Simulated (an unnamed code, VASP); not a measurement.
# Two plane-wave programs on SiO2

The input INCAR:

```
PREC = Accurate
ENCUT = 600
EDIFF = 1E-6
ISMEAR = 0
SIGMA = 0.01
LREAL = False
LASPH = True
NELM = 80
ALGO = Normal
ISIF = 3
LWAVE = False
LCHARG = False
GGA = PE
IBRION = 2
NSW = 80
EDIFFG = -0.005
```

The input KPOINTS:

```
Automatic mesh
0
Gamma
  6 6 4
```

The input POSCAR:

```
SiO2
1.0
    4.9926472000      0.0000000000      0.0000000000
    0.0000000000      4.9926472000      0.0000000000
    0.0000000000      0.0000000000      6.9339264000
Si O
4 8
Direct
    0.6986584000      0.6986584000      0.5000000000
    0.8013416000      0.1986584000      0.7500000000
    0.1986584000      0.8013416000      0.2500000000
    0.3013416000      0.3013416000      0.0000000000
    0.8935685900      0.7613864500      0.3201084900
    0.1064314100      0.2386135500      0.8201084900
    0.7613864500      0.8935685900      0.6798915100
    0.2613864500      0.6064314100      0.0701084900
    0.2386135500      0.1064314100      0.1798915100
    0.3935685900      0.7386135500      0.4298915100
    0.6064314100      0.2613864500      0.9298915100
    0.7386135500      0.3935685900      0.5701084900
```

Input for the unnamed code:

```yaml
crystal:
  lattice:
    - [4.9926472, 0.0, 0.0]
    - [0.0, 4.9926472, 0.0]
    - [0.0, 0.0, 6.9339264]
  atoms:
    - { symbol: Si, position: [0.6986584, 0.6986584, 0.5] }
    - { symbol: Si, position: [0.8013416, 0.1986584, 0.75] }
    - { symbol: Si, position: [0.1986584, 0.8013416, 0.25] }
    - { symbol: Si, position: [0.3013416, 0.3013416, 0.0] }
    - { symbol: O, position: [0.89356859, 0.76138645, 0.32010849] }
    - { symbol: O, position: [0.10643141, 0.23861355, 0.82010849] }
    - { symbol: O, position: [0.76138645, 0.89356859, 0.67989151] }
    - { symbol: O, position: [0.26138645, 0.60643141, 0.07010849] }
    - { symbol: O, position: [0.23861355, 0.10643141, 0.17989151] }
    - { symbol: O, position: [0.39356859, 0.73861355, 0.42989151] }
    - { symbol: O, position: [0.60643141, 0.26138645, 0.92989151] }
    - { symbol: O, position: [0.73861355, 0.39356859, 0.57010849] }
basis:
  ecutwfc: 420
  xc_grid: 2
hamiltonian:
  xc: pbe
  pseudopotentials: { kind: paw, paw: { folder: soft_1 } }
kpoints:
  mp_grid: { grid: [6, 6, 4] }
scf:
  occupations: { method: fixed }
  max_iter: 100
relax:
  f_tol: 0.005
  max_steps: 60
  cell: {}
output:
  forces: true
  stress: true
checkpoint:
  write: "../cell.run"
  compress: false
  write_wavefunctions: false
  write_every: 100000
```

Alike in both runs: task relaxation of cell and atoms; functional PBE; k mesh 6 × 6 × 4; no spin polarisation.

|  | VASP | unnamed code |
| --- | --- | --- |
| version | VASP 6.6.1 | unnamed code |
| potentials or method | VASP PAW PBE potentials, release 64 (Si, O) | plane-wave PAW DFT |
| plane-wave cutoff (eV) | 600 | 420 |
| occupations | gaussian, width 0.01 eV | fixed |
| valence electrons in the cell | 64 | 64 |

|  | VASP | unnamed code | unnamed code less VASP |
| --- | --- | --- | --- |
| relaxed volume (Å³/atom) | 15.21 | 15.27 | +0.055 |
| relaxed length of the cell vector where the two differ most in proportion (Å) | 5.075 | 5.081 | +0.0061 |

How long it took:

|  | unnamed code | VASP |
| --- | --- | --- |
| wall time | 49 s | not given |
| run on | 2 threads | 1 core |
| processor | AMD EPYC 7R13 (Zen 3) | Intel Xeon 6975P-C (Granite Rapids) |
| launch command | `dft run input.yaml --threads 2 --pin off --max-ram 20725MiB --backend cpu --events-out ev --progress --plain --runs-dir out` | `mpirun -np 1 vasp_std > vasp.out` |

Each time is that of a single run on a host shared with other jobs, which can slow it. The unnamed code's time covers its whole relaxation, of 10 steps. The unnamed code was a development build. These times show the scale of the cost.
